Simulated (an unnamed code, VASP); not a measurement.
## Bi: VASP beside the unnamed code

Contents of INCAR:

```
SYSTEM = Bi
PREC     = Accurate       ! precision mode
ENCUT    = 520            ! plane-wave cutoff, eV
EDIFF    = 1E-6           ! SCF threshold, eV
ISMEAR   = 0              ! smearing method
SIGMA    = 0.15           ! smearing width, eV
LREAL    = .False.        ! projectors in reciprocal space
LASPH    = .True.         ! aspherical terms in the spheres
NELM     = 100            ! most SCF steps
ALGO     = Fast           ! electronic algorithm
ISIF     = 2              ! what is computed and relaxed
LWAVE    = .False.        ! write WAVECAR
LCHARG   = .False.        ! write CHGCAR
GGA      = PS             ! functional
NBANDS   = 14             ! bands
```

The input KPOINTS:

```
Automatic mesh
0
Gamma
  18 18 18
  0 0 0
```

The input POSCAR:

```
Bi
1.0
   -1.9368483448      1.9814305318      1.9368483448
    2.0260127188     -1.9814305318      2.0260127188
    1.9368483448      1.9814305318     -1.9368483448
Bi
1
Direct
    0.0000000000      0.0000000000      0.0000000000
```

Input for the unnamed code:

```yaml
crystal:
  lattice:
    - [-1.9368483448, 1.9814305318, 1.9368483448]
    - [2.0260127188, -1.9814305318, 2.0260127188]
    - [1.9368483448, 1.9814305318, -1.9368483448]
  atoms:
    - { symbol: Bi, position: [0.0, 0.0, 0.0] }
basis:
  ecutwfc: 420
kpoints:
  mp_grid: { grid: [18, 18, 18] }
hamiltonian:
  xc: pbesol
scf:
  occupations: { method: gaussian, width: 0.15 }
output:
  forces: true
  stress: true
  eigenvalues: true
```

Change from the starting cell: strain +0.0450 x Voigt [0, 0, 0, 0, 1, 0], atoms carried along.

Alike in both runs: task single point; functional PBEsol; k mesh 18 × 18 × 18; occupations gaussian, width 0.15 eV; no spin polarisation.

|  | VASP | unnamed code |
| --- | --- | --- |
| version | VASP 6.6.1 | unnamed code |
| potentials or method | VASP PAW PBE potentials, release 64 (Bi_d) | scalar-relativistic, plane waves, PAW |
| plane-wave cutoff (eV) | 520 | 420 |
| valence electrons in the cell | 15 | 15 |

```csv
,VASP,unnamed code,unnamed code less VASP
gap on the k mesh at the Fermi level (eV),none,none,-
pressure (GPa),-1.9,-1.9,+0.02
"traceless stress, the component that is largest in VASP (GPa)",-0.97,-0.97,+0.006
```

VASP's potentials were made for PBE, not for PBEsol. A gap of «none» marks a metal or a gap that the smearing closes. With one functional, cell and mesh, what is left measures potentials, basis and numerics.

Spin-orbit coupling is off throughout.
